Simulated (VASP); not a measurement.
Here is a VASP 6.6.1 calculation.

File POSCAR:

```
IrO2
1.0
    4.5051000000      0.0000000000      0.0000000000
    0.0000000000      4.5051000000      0.0000000000
    0.0000000000      0.0000000000      3.1586000000
Ir O
2 4
Direct
    0.0000000000      0.0000000000      0.0000000000
    0.5000000000      0.5000000000      0.5000000000
    0.3077000000      0.3077000000      0.0000000000
    0.1923000000      0.8077000000      0.5000000000
    0.6923000000      0.6923000000      0.0000000000
    0.8077000000      0.1923000000      0.5000000000
```

Contents of INCAR.step1:

```
PREC = Accurate ; ENCUT = 660
ISMEAR = -1 ; SIGMA = 0.03
LREAL = False ; LASPH = True
NELM = 200 ; ISPIN = 2
MAGMOM = 0.08 0.08 0.03 0.03 0.03 0.03 ; LMAXMIX = 4
NBANDS = 34 ; GGA = PE
ALGO = Normal ; EDIFF = 1E-5
LWAVE = True ; LCHARG = False
GGA_COMPAT = False
```

Contents of INCAR.step2:

```
PREC = Accurate ; ENCUT = 660
EDIFF = 1E-6 ; ISMEAR = -1
SIGMA = 0.03 ; LREAL = False
LASPH = True ; NELM = 200
ALGO = Normal ; ISIF = 2
LWAVE = False ; LCHARG = False
ISPIN = 2 ; MAGMOM = 0.08 0.08 0.03 0.03 0.03 0.03
LORBIT = 11 ; LMAXMIX = 4
METAGGA = R2SCAN ; LMIXTAU = True
NBANDS = 34 ; ISTART = 1
GGA_COMPAT = False
```

Contents of KPOINTS:

```
Automatic mesh
0
Gamma
  5 5 6
```

Potentials or basis: VASP PAW PBE potentials, release 64 (Ir, O).

The run is started by

```sh
$ cat potpaw_PBE.64/Ir/POTCAR potpaw_PBE.64/O/POTCAR > POTCAR
$ cp INCAR.step1 INCAR
$ mpirun -np 1 vasp_std > vasp.out
$ cp INCAR.step2 INCAR
$ mpirun -np 1 vasp_std > vasp.out
```

(1) Predict the net moment.

(2) Predict the largest force.

(3) What does it give for the band gap on the k mesh?

Answers

(1) 0.00 μB per cell.

(2) 0.086 eV/Å.

(3) zero (filled and empty bands overlap).

Caveat: the PAW data sets were made with another functional, which shifts forces and pressure a little; spin-orbit coupling is left out, which moves the levels of the heavy elements.

The r2SCAN single point behind this (6 atoms in its input) took 14 min (wall time) on one MPI rank of virtual AMD Turin. The host was shared with other jobs, which can slow a run.
